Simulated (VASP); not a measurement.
# HfO2 (Fm-3m) in VASP: further runs

HfO2 is run at these levels: r2SCAN+rVV10; tasks: single point, relaxation of cell and atoms.

All numbers are computed with VASP 6.6.1; they aren't measurements. Logs are shortened: lines on timing, memory, paths and dates and some standing lists are left out, and cuts for length are marked.

## 1. The cell of the first run

It takes space group Fm-3m (No. 225, cubic). Conventional cell: a = 5.047 Å, b = 5.047 Å, c = 5.047 Å, α = 90.00°, β = 90.00°, γ = 90.00°. Hf (site symmetry m-3m) has 8 O at 2.19 Å within 2.9 Å. Within 2.9 Å of O (site symmetry -43m) lie 4 Hf at 2.19 Å and 6 O at 2.52 Å.

## 2. Single point, r2SCAN+rVV10

Contents of POSCAR:

```
HfO2
1.0
    0.0000000000      2.5236922437      2.5236922437
    2.5236922437      0.0000000000      2.5236922437
    2.5236922437      2.5236922437      0.0000000000
Hf O
1 2
Direct
    0.0000000000      0.0000000000      0.0000000000
    0.7500000000      0.7500000000      0.7500000000
    0.2500000000      0.2500000000      0.2500000000
```

Contents of INCAR.step1:

```
SYSTEM = HfO2
PREC = Accurate
ENCUT = 660
ISMEAR = 0
SIGMA = 0.02
LREAL = .FALSE.
LASPH = .TRUE.
NELM = 120
NBANDS = 18
GGA = PE
ALGO = Normal
EDIFF = 1E-5
LWAVE = .TRUE.
LCHARG = .FALSE.
GGA_COMPAT = .FALSE.
```

Contents of INCAR.step2:

```
SYSTEM = HfO2
PREC = Accurate
ENCUT = 660
EDIFF = 1E-6
ISMEAR = 0
SIGMA = 0.02
LREAL = .FALSE.
LASPH = .TRUE.
NELM = 120
ALGO = Normal
ISIF = 2
LWAVE = .FALSE.
LCHARG = .FALSE.
METAGGA = R2SCAN
LMIXTAU = .TRUE.
LUSE_VDW = .TRUE.
IVDW_NL = 2
BPARAM = 11.95
CPARAM = 0.0093
NBANDS = 18
ISTART = 1
GGA_COMPAT = .FALSE.
```

Contents of KPOINTS:

```
Automatic mesh
0
G
  8 8 8
  0 0 0
```

Potentials or basis: VASP PAW PBE potentials, release 64 (Hf_pv, O).

Run with:

```sh
cat potpaw_PBE.64/Hf_pv/POTCAR potpaw_PBE.64/O/POTCAR > POTCAR
cp INCAR.step1 INCAR
mpirun -np 1 vasp_std > vasp.out
cp INCAR.step2 INCAR
mpirun -np 1 vasp_std > vasp.out
```

OUTCAR:

```text
SYSTEM = HfO2
   PREC = Accurate
   ENCUT = 660
   EDIFF = 1E-6
   ISMEAR = 0
   LREAL = .FALSE.
   LASPH = .TRUE.
   NELM = 120
   ISIF = 2
   METAGGA = R2SCAN
   IVDW_NL = 2
   BPARAM = 11.95
   ISTART = 1

 ion  position               nearest neighbor table
   1  0.000  0.000  0.000-   2 2.19   3 2.19   2 2.19   2 2.19   2 2.19   3 2.19   3 2.19   3 2.19

   2  0.750  0.750  0.750-   1 2.19   1 2.19   1 2.19   1 2.19
   3  0.250  0.250  0.250-   1 2.19   1 2.19   1 2.19   1 2.19

  LATTYP: Found a face centered cubic cell.
 ALAT       =     5.0473844874

  Lattice vectors:

 A1 = (   0.0000000000,   2.5236922437,   2.5236922437)
 A2 = (   2.5236922437,   0.0000000000,   2.5236922437)
 A3 = (   2.5236922437,   2.5236922437,   0.0000000000)

Analysis of symmetry for initial positions (statically):
=====================================================================
 Subroutine PRICEL returns:
 Original cell was already a primitive cell.

 Routine SETGRP: Setting up the symmetry group for a
 face centered cubic supercell.

 Subroutine GETGRP returns: Found 48 space group operations
 (whereof 48 operations were pure point group operations)
 out of a pool of 48 trial point group operations.

The static configuration has the point symmetry O_h .

Analysis of symmetry for dynamics (positions and initial velocities):
=====================================================================
 Subroutine PRICEL returns:
 Original cell was already a primitive cell.

 Routine SETGRP: Setting up the symmetry group for a
 face centered cubic supercell.

 Subroutine GETGRP returns: Found 48 space group operations
 (whereof 48 operations were pure point group operations)
 out of a pool of 48 trial point group operations.

The dynamic configuration has the point symmetry O_h .

 Subroutine INISYM returns: Found 48 space group operations
 (whereof 48 operations are pure point group operations),
 and found     1 'primitive' translations

----------------------------------------------------------------------------------------

                                     Primitive cell

  volume of cell :      32.1469

  direct lattice vectors                    reciprocal lattice vectors
     0.000000000  2.523692244  2.523692244    -0.198122414  0.198122414  0.198122414
     2.523692244  0.000000000  2.523692244     0.198122414 -0.198122414  0.198122414
     2.523692244  2.523692244  0.000000000     0.198122414  0.198122414 -0.198122414

  length of vectors
     3.569039798  3.569039798  3.569039798     0.343158087  0.343158087  0.343158087

  position of ions in fractional coordinates (direct lattice)
     0.000000000  0.000000000  0.000000000
     0.750000000  0.750000000  0.750000000
     0.250000000  0.250000000  0.250000000

  ion indices of the primitive-cell ions
   primitive index   ion index
                 1           1
                 2           2
                 3           3

----------------------------------------------------------------------------------------

 KPOINTS: Automatic mesh

Automatic generation of k-mesh.
 Grid dimensions read from file:
 generate k-points for:    8    8    8

 Generating k-lattice:

  Cartesian coordinates                     Fractional coordinates (reciprocal lattice)
    -0.024765302  0.024765302  0.024765302     0.125000000  0.000000000  0.000000000
     0.024765302 -0.024765302  0.024765302     0.000000000  0.125000000  0.000000000
     0.024765302  0.024765302 -0.024765302     0.000000000  0.000000000  0.125000000

  Length of vectors
     0.042894761  0.042894761  0.042894761

  Shift w.r.t. Gamma in fractional coordinates (k-lattice)
     0.000000000  0.000000000  0.000000000

 Subroutine IBZKPT returns following result:
 ===========================================

 Found     29 irreducible k-points:

 Following reciprocal coordinates:
            Coordinates               Weight
  0.000000  0.000000  0.000000      1.000000
  0.125000  0.000000  0.000000      8.000000
  0.250000  0.000000  0.000000      8.000000
  0.375000  0.000000  0.000000      8.000000
  0.500000  0.000000  0.000000      4.000000
  0.125000  0.125000  0.000000      6.000000
[... 16 lines left out ...]
  0.500000  0.250000  0.125000     48.000000
 -0.375000  0.250000  0.125000     24.000000
 [... further k-points ...]
   k-points           NKPTS =     29   k-points in BZ     NKDIM =     29   number of bands    NBANDS=     18
   number of dos      NEDOS =    301   number of ions     NIONS =      3
   total plane-waves  NPLWV =  27000
   dimension x,y,z NGX =    30 NGY =   30 NGZ =   30
   dimension x,y,z NGXF=    60 NGYF=   60 NGZF=   60
   ions per type =               1   2
   NGX,Y,Z   is equivalent  to a cutoff of  13.97, 13.97, 13.97 a.u.
   NGXF,Y,Z  is equivalent  to a cutoff of  27.95, 27.95, 27.95 a.u.
 SYSTEM =  HfO2
   PREC   = accura    normal or accurate (medium, high low for compatibility)
   ISTART =      1    job   : 0-new  1-cont  2-samecut
[... 102 lines left out ...]
  band No.  band energies     occupation
      1     -26.9627      2.00000
      2     -26.5987      2.00000
      3     -26.5987      2.00000
      4     -14.6665      2.00000
      5     -13.4371      2.00000
      6      -0.5897      2.00000
[... 10 lines left out ...]
     17      14.1870      0.00000
     18      16.7721      0.00000

 k-point     5 :       0.5000    0.0000    0.0000
  band No.  band energies     occupation
      1     -27.0274      2.00000
      2     -26.6064      2.00000
      3     -26.6064      2.00000
      4     -14.5644      2.00000
      5     -13.4217      2.00000
      6      -0.4351      2.00000
[... 10 lines left out ...]
     17      14.1136      0.00000
     18      16.7806      0.00000

 k-point     6 :       0.1250    0.1250    0.0000
  band No.  band energies     occupation
      1     -26.6355      2.00000
      2     -26.5730      2.00000
      3     -26.5730      2.00000
      4     -15.5157      2.00000
      5     -12.9629      2.00000
      6      -1.3490      2.00000
[... 10 lines left out ...]
     17      14.8528      0.00000
     18      16.7926      0.00000

 k-point     7 :       0.2500    0.1250    0.0000
  band No.  band energies     occupation
      1     -26.7626      2.00000
      2     -26.5941      2.00000
      3     -26.5937      2.00000
      4     -15.0898      2.00000
      5     -13.2566      2.00000
      6      -1.0612      2.00000
[... 10 lines left out ...]
     17      14.5103      0.00000
     18      16.7904      0.00000

 k-point     8 :       0.3750    0.1250    0.0000
  band No.  band energies     occupation
      1     -26.9135      2.00000
      2     -26.6261      2.00000
      3     -26.6126      2.00000
      4     -14.6106      2.00000
      5     -13.5039      2.00000
      6      -0.7225      2.00000
[... 10 lines left out ...]
     17      14.8050      0.00000
     18      16.7831      0.00000
[... 229 lines left out ...]
     17      16.7728      0.00000
     18      16.8910      0.00000

 k-point    20 :      -0.3750    0.3750    0.0000
  band No.  band energies     occupation
      1     -26.9589      2.00000
      2     -26.8018      2.00000
      3     -26.6583      2.00000
      4     -13.9786      2.00000
      5     -13.6853      2.00000
      6      -1.9648      2.00000
[... 10 lines left out ...]
     17      16.7881      0.00000
     18      17.2113      0.00000

 k-point    21 :       0.5000    0.5000    0.0000
  band No.  band energies     occupation
      1     -27.0607      2.00000
      2     -26.6831      2.00000
      3     -26.6831      2.00000
      4     -14.0511      2.00000
      5     -13.5895      2.00000
      6      -2.6315      2.00000
[... 10 lines left out ...]
     17      16.7893      0.00000
     18      18.1941      0.00000

 k-point    22 :       0.3750    0.2500    0.1250
  band No.  band energies     occupation
      1     -26.8536      2.00000
      2     -26.6573      2.00000
      3     -26.6041      2.00000
      4     -14.6495      2.00000
      5     -13.5141      2.00000
      6      -0.9896      2.00000
[... 10 lines left out ...]
     17      14.6298      0.00000
     18      16.7896      0.00000

 k-point    23 :       0.5000    0.2500    0.1250
  band No.  band energies     occupation
      1     -26.9322      2.00000
      2     -26.7188      2.00000
      3     -26.6251      2.00000
      4     -14.2673      2.00000
      5     -13.6608      2.00000
      6      -0.9849      2.00000
[... 10 lines left out ...]
     17      15.4720      0.00000
     18      16.7869      0.00000

 k-point    24 :      -0.3750    0.2500    0.1250
  band No.  band energies     occupation
      1     -26.9624      2.00000
      2     -26.7439      2.00000
      3     -26.6354      2.00000
      4     -14.1938      2.00000
      5     -13.6207      2.00000
      6      -0.9875      2.00000
[... 10 lines left out ...]
     17      15.5815      0.00000
     18      16.7854      0.00000

 [... further k-points ...]

------------------------ aborting loop because EDIFF is reached ----------------------------------------

  FORCE on cell =-STRESS in cart. coord.  units (eV):
  Direction    XX          YY          ZZ          XY          YZ          ZX
  --------------------------------------------------------------------------------------
  -------------------------------------------------------------------------------------
  Total       -0.7989853     -0.7989853     -0.7989853      0.0000000      0.0000000      0.0000000
  in kB      -39.8208192    -39.8208192    -39.8208192      0.0000000      0.0000000      0.0000000
  external PRESSURE =     -39.8208192 kB  Pullay stress =       0.0000000 kB

 VOLUME and BASIS-vectors are now :
 -----------------------------------------------------------------------------
  energy-cutoff  :      660.00
  volume of cell :       32.15
      direct lattice vectors                 reciprocal lattice vectors
     0.000000000  2.523692244  2.523692244    -0.198122414  0.198122414  0.198122414
     2.523692244  0.000000000  2.523692244     0.198122414 -0.198122414  0.198122414
     2.523692244  2.523692244  0.000000000     0.198122414  0.198122414 -0.198122414

 POSITION                                       TOTAL-FORCE (eV/Angst)
 -----------------------------------------------------------------------------------
      0.00000      0.00000      0.00000        -0.000000      0.000000     -0.000000
      3.78554      3.78554      3.78554        -0.000000     -0.000000     -0.000000
      1.26185      1.26185      1.26185         0.000000      0.000000      0.000000
 -----------------------------------------------------------------------------------
    total drift:                                0.000000     -0.000000      0.000000

  FREE ENERGIE OF THE ION-ELECTRON SYSTEM (eV)
  ---------------------------------------------------
  free  energy   TOTEN  =       -68.0823192401 eV

  energy  without entropy=      -68.0823192401  energy(sigma->0) =      -68.08231924
```

Run time: 2.7 min. Hardware: 1 thread of Intel Xeon 8481C, shared host; peak memory 0.29 GiB.

Results:

| Property | Result |
| --- | --- |
| Free energy | -68.0823 eV |
| Pressure | -4.0 GPa |
| Band gap on the k mesh | 4.30 eV |

Caveat: the cell stands under tension; the PAW data sets were made with another functional, which shifts forces and pressure a little; spin-orbit coupling is left out, which moves the levels of the heavy elements.

## 3. Single point, r2SCAN+rVV10

This run uses another cell than the first one, of 10.62 Å³/atom.

Contents of POSCAR:

```
HfO2
1.0
    0.0000000000      2.5160796100      2.5160796100
    2.5160796100      0.0000000000      2.5160796100
    2.5160796100      2.5160796100      0.0000000000
Hf O
1 2
Direct
    0.0000000000      0.0000000000      0.0000000000
    0.7500000000      0.7500000000      0.7500000000
    0.2500000000      0.2500000000      0.2500000000
```

Contents of INCAR.step1:

```
PREC = Accurate
ENCUT = 660
ISMEAR = 0
SIGMA = 0.1
LREAL = False
LASPH = True
NELM = 120
NBANDS = 18
GGA = PE
ALGO = Normal
EDIFF = 1E-5
LWAVE = True
LCHARG = False
GGA_COMPAT = False
```

Contents of INCAR.step2:

```
PREC = Accurate
ENCUT = 660
EDIFF = 1E-6
ISMEAR = 0
SIGMA = 0.1
LREAL = False
LASPH = True
NELM = 120
ALGO = Normal
ISIF = 2
LWAVE = False
LCHARG = True
METAGGA = R2SCAN
LMIXTAU = True
LUSE_VDW = True
IVDW_NL = 2
BPARAM = 11.95
CPARAM = 0.0093
LELF = True
LVHAR = True
NBANDS = 18
ISTART = 1
GGA_COMPAT = False
```

Contents of KPOINTS:

```
Automatic mesh
0
Gamma
  6 6 6
```

Potentials or basis: VASP PAW PBE potentials, release 64 (Hf_pv, O).

Run with:

```sh
cat potpaw_PBE.64/Hf_pv/POTCAR potpaw_PBE.64/O/POTCAR > POTCAR
cp INCAR.step1 INCAR
mpirun -np 1 vasp_std > vasp.out
cp INCAR.step2 INCAR
mpirun -np 1 vasp_std > vasp.out
```

Run time: 2 min. Hardware: 1 thread of Intel Xeon 8481C, shared host; peak memory 0.28 GiB.

Results (log left out):

```yaml
Free_energy: -68.0864 eV
Pressure: -1.6 GPa
Band_gap_on_the_k_mesh: 4.33 eV
```

Levels at points of the mesh, in eV from the valence-band top:
| k point | band 7 | band 8 | band 9 | band 10 | band 11 | band 12 | band 13 | band 14 | band 15 | band 16 |
| --- | --- | --- | --- | --- | --- | --- | --- | --- | --- | --- |
| (0.00, 0.00, 0.00) | -5.59 | -5.59 | -0.65 | -0.65 | -0.65 | 4.45 | 4.45 | 6.56 | 11.31 | 11.31 |
| (0.50, 0.00, 0.00) | -4.49 | -3.11 | -2.88 | -1.93 | -1.93 | 5.18 | 5.18 | 7.72 | 9.59 | 10.21 |
| (0.50, 0.50, 0.00) | -3.64 | -3.64 | -1.59 | -1.59 | 0.00 | 4.33 | 6.13 | 7.39 | 8.89 | 8.89 |

Caveat: the PAW data sets were made with another functional, which shifts forces and pressure a little; spin-orbit coupling is left out, which moves the levels of the heavy elements. A k mesh can miss the band edges.

## 4. Relaxation of cell and atoms, r2SCAN+rVV10

This run uses another cell than the first one, of 10.62 Å³/atom.

POSCAR is that of step 3.

Contents of INCAR.step1:

```
  ALGO = Normal
  EDIFF = 1E-5
  EDIFFG = -0.005
  ENCUT = 660
  GGA = PE
  GGA_COMPAT = False
  IBRION = 2
  ISIF = 3
  ISMEAR = 0
  LASPH = True
  LCHARG = False
  LREAL = False
  LWAVE = True
  NELM = 120
  NELMIN = 4
  NSW = 100
  PREC = Accurate
  SIGMA = 0.02
```

Contents of INCAR.step2:

```
  ALGO = Normal
  BPARAM = 11.95
  CPARAM = 0.0093
  EDIFF = 1E-7
  EDIFFG = -0.002
  ENCUT = 660
  GGA_COMPAT = False
  IBRION = 2
  ISIF = 3
  ISMEAR = 0
  ISTART = 1
  IVDW_NL = 2
  LASPH = True
  LCHARG = False
  LMIXTAU = True
  LREAL = False
  LUSE_VDW = True
  LWAVE = False
  METAGGA = R2SCAN
  NELM = 120
  NELMIN = 4
  NSW = 100
  PREC = Accurate
  SIGMA = 0.02
```

Contents of KPOINTS:

```
k-points
0
Gamma
  8 8 8
```

Run with:

```sh
cat potpaw_PBE.64/Hf_pv/POTCAR potpaw_PBE.64/O/POTCAR > POTCAR
cp INCAR.step1 INCAR
mpirun -np 1 vasp_std > vasp.out
cp INCAR.step2 INCAR
mpirun -np 1 vasp_std > vasp.out
```

It took 10 min on 1 thread of Intel Xeon 8481C, shared host; peak memory 0.29 GiB.

It converged, with:

| Property | Result |
| --- | --- |
| Free energy | -68.0871 eV |
| Relaxed volume | 10.56 Å³/atom |
| Relaxed cell | a = 3.552 Å, b = 3.552 Å, c = 3.552 Å, α = 60.00°, β = 60.00°, γ = 60.00° |
| Space group after relaxing (to 0.1 Å) | Fm-3m (No. 225) |
| Energy gained by relaxing | 0.3 meV/atom |
| Ionic steps | 4 |
| Pressure after relaxing | 0.0 GPa |
| Band gap on the k mesh | 4.34 eV |

The path:
| step | energy change (eV) | largest force (eV/Å) | pressure (GPa) | volume (Å³) |
| --- | --- | --- | --- | --- |
| 1 | 0.0000 | 0.0000 | -1.57 | 31.86 |
| 2 | 0.0018 | 0.0000 | 2.77 | 31.38 |
| 3 | -0.0008 | 0.0000 | -0.08 | 31.69 |
| 4 | -0.0008 | 0.0000 | 0.02 | 31.68 |

Final structure:
```cif
data_structure
_symmetry_space_group_name_H-M 'P 1'
_symmetry_Int_Tables_number 1
_cell_length_a 3.5516
_cell_length_b 3.5516
_cell_length_c 3.5516
_cell_angle_alpha 60.000
_cell_angle_beta 60.000
_cell_angle_gamma 60.000
_cell_volume 31.68
loop_
_atom_site_label
_atom_site_type_symbol
_atom_site_fract_x
_atom_site_fract_y
_atom_site_fract_z
_atom_site_occupancy
Hf1 Hf 0.00000 0.00000 0.00000 1
O1 O 0.75000 0.75000 0.75000 1
O2 O 0.25000 0.25000 0.25000 1
```

Levels at points of the mesh, in eV from the valence-band top:
```csv
k point,band 9,band 10,band 11,band 12,band 13,band 14
"(0.00, 0.00, 0.00)",-0.65,-0.65,-0.65,4.47,4.47,6.60
"(0.50, 0.00, 0.00)",-2.89,-1.93,-1.93,5.20,5.20,7.77
"(0.50, 0.50, 0.00)",-1.60,-1.60,0.00,4.34,6.16,7.44
```

Caveat: the PAW data sets were made with another functional, which shifts forces and pressure a little; spin-orbit coupling is left out, which moves the levels of the heavy elements. A k mesh can miss the band edges.

## 5. Overview

| task | cell | k mesh | smearing | gap on the mesh (eV) | pressure (GPa) |
| --- | --- | --- | --- | --- | --- |
| single point | a = 3.569 Å, angles 60.0°, 3 atoms | 8 × 8 × 8 | gaussian 0.02 eV | 4.30 | -4.0 |
| single point | a = 3.558 Å, angles 60.0°, 3 atoms | 6 × 6 × 6 | gaussian 0.1 eV | 4.33 | -1.6 |
| relaxation of cell and atoms | relaxed from a = 3.558 Å, angles 60.0°, 3 atoms | 8 × 8 × 8 | gaussian 0.02 eV | 4.34 | 0.0 |

Alike in all rows: level r2SCAN+rVV10; potentials or basis VASP PAW PBE potentials, release 64 (Hf_pv, O); no spin polarisation; cutoff (eV) 660.

Caveats: the PAW data sets were made with another functional, which shifts forces and pressure a little; spin-orbit coupling is left out, which moves the levels of the heavy elements; the cell stands under tension (at least some runs).

Total energies depend on the potentials used, so only differences within one code and one set of settings carry meaning.
